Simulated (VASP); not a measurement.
H2CO: single point with PBE+D3(BJ)

H2CO:

```
O C H
1.0
     8.18824    0.00000    0.00000
     0.00000    8.18824    0.00000
     0.00000    0.00000    8.18824
O C H
10 10 20
Direct
  0.05985 0.55947 0.57388
  0.39137 0.79250 0.25965
  0.52200 0.67516 0.63231
  0.05669 0.88213 0.86255
  0.80132 0.70071 0.08070
  0.79036 0.19477 0.15235
  0.12264 0.01106 0.46897
  0.24826 0.21862 0.02814
  0.53400 0.32780 0.33549
  0.48109 0.06883 0.74815
  0.17703 0.49421 0.50687
  0.49541 0.89357 0.24047
  0.63644 0.64032 0.71976
  0.17656 0.78757 0.87032
  0.87381 0.60536 0.16620
  0.79433 0.12785 0.01608
  0.10619 0.07451 0.34002
  0.23093 0.24201 0.88306
  0.48331 0.42141 0.23127
  0.44601 0.06330 0.60567
  0.20416 0.36572 0.47701
  0.28048 0.57189 0.46180
  0.61183 0.90337 0.31699
  0.48717 0.00915 0.15638
  0.62337 0.54649 0.81352
  0.75878 0.69992 0.70031
  0.27978 0.77173 0.78531
  0.16250 0.67919 0.95206
  0.81094 0.52197 0.24593
  0.01662 0.61182 0.17841
  0.82097 0.22121 0.90739
  0.79840 0.99433 0.99424
  0.10834 0.20707 0.31835
  0.11590 0.02022 0.21449
  0.28310 0.36093 0.82529
  0.18707 0.14926 0.80642
  0.37674 0.50292 0.24314
  0.51968 0.44246 0.10833
  0.39352 0.17140 0.54774
  0.47035 0.95578 0.52178
```

- Program: VASP 6.6.1
- Task: single point
- Functional: PBE
- Dispersion: D3(BJ)
- Potentials or basis: VASP PAW PBE potentials, release 64 (O, C, H)
- Cutoff: 520 eV
- k mesh: 1 × 1 × 1
- Occupations: fermi-dirac, width 0.02 eV
- Spin: no spin polarisation

The pressure is 0.1 GPa and the largest force is 3.613 eV/Å. The band gap on the k mesh is 2.75 eV and the dispersion energy per atom is -0.041 eV.

Forces in eV/Å, atoms in the order of the input:
```
O    0.212 -1.182 -0.164
O   -0.845 -0.923 -0.272
O   -0.591  0.160 -0.274
O    2.573 -0.695 -0.077
O   -0.633  0.473 -0.798
O   -0.117 -1.339 -1.181
O   -0.037 -1.343  2.260
O   -0.186  0.142  1.011
O   -0.034  0.420 -0.419
O    0.477 -0.449  1.555
C    0.819  1.874 -0.299
C    1.715  2.758 -0.097
C    0.835  0.477 -0.632
C   -3.038 -0.375 -0.149
C    2.189  0.638  0.583
C    1.245  2.821  0.209
C    0.727  1.304 -3.291
C    1.994  2.098  0.197
C   -1.459  0.041  0.927
C    0.071 -0.145 -1.646
H   -0.832 -0.659  0.432
H   -0.257  0.067  0.210
H   -0.484 -0.548 -0.372
H   -0.320 -1.328  0.398
H    0.138 -0.396  0.613
H   -0.269 -0.269  0.323
H    0.199  0.971 -0.215
H    0.327  0.188  0.379
H   -0.375 -0.949  0.583
H   -1.270 -0.263 -0.213
H   -0.612 -1.636  0.776
H   -0.299  0.068  0.038
H   -0.445  0.830  0.494
H   -0.401 -0.900  0.439
H   -0.707 -0.859  0.271
H   -1.140 -1.234 -1.393
H   -0.444  0.056  0.955
H    1.697 -0.566 -1.521
H   -0.321  0.334 -0.428
H   -0.100  0.336  0.788
```

Stress tensor (GPa, compression positive):
```
-0.88  0.37  0.03
 0.37 -0.37 -0.36
 0.03 -0.36  1.67
```

Levels at points of the mesh, in eV from the valence-band top:
```tsv
k point	band 56	band 57	band 58	band 59	band 60	band 61	band 62	band 63	band 64	band 65
(0.00, 0.00, 0.00)	-0.34	-0.27	-0.21	-0.11	0.00	2.75	2.83	3.01	3.08	3.17
```

Wall time 2.5 min on 1 thread of Intel Xeon 8481C, with other jobs on the host, peak memory 0.52 GiB.

Caveat: the k points lie up to 0.77 Å⁻¹ apart.
